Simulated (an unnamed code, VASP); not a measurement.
## YZrF2: VASP beside the unnamed code

```xyz
4
Lattice="4.5160 0.0000 0.0000 0.0000 4.5160 0.0000 0.0000 0.0000 3.3404" Properties=species:S:1:pos:R:3 pbc="T T T"
Y     2.2580    2.2580    1.6702
Zr    0.0000    0.0000    0.0000
F     2.2580    0.0000    0.0000
F     0.0000    2.2580    0.0000
```

Alike in both runs: functional PBE; k mesh 10 × 10 × 14; occupations gaussian, width 0.1 eV; no spin polarisation.

The unnamed code relaxed the structure, and its values are those at the end. VASP's run is a single point on that final structure, the one shown.

|  | VASP | unnamed code |
| --- | --- | --- |
| version | VASP 6.6.1 | unnamed code |
| potentials or method | VASP PAW PBE potentials, release 64 (Y_sv, Zr_sv, F) | scalar-relativistic, plane waves, PAW |
| plane-wave cutoff (eV) | 520 | 420 |
| valence electrons in the cell | 37 | 37 |

VASP gave:

* gap on the k mesh at the Fermi level (eV): none
* pressure (GPa): -0.1

Problem. Estimate the unnamed code's values.

Solution. gap on the k mesh at the Fermi level (eV): none; pressure (GPa): 0.0.

A gap of «none» marks a metal or a gap that the smearing closes.

How long it took:

- unnamed code: 62 s of wall time on 1 thread of an Arm Neoverse V1, started by `dft run input.yaml --threads 1 --pin off --max-ram 2048MiB --backend cpu --events-out ev --progress --plain --runs-dir out`.

Each time is that of a single run on a shared host, so it is rough. The unnamed code's time covers its whole relaxation, of 4 steps. The unnamed code was a development build. These times show the scale of the cost.
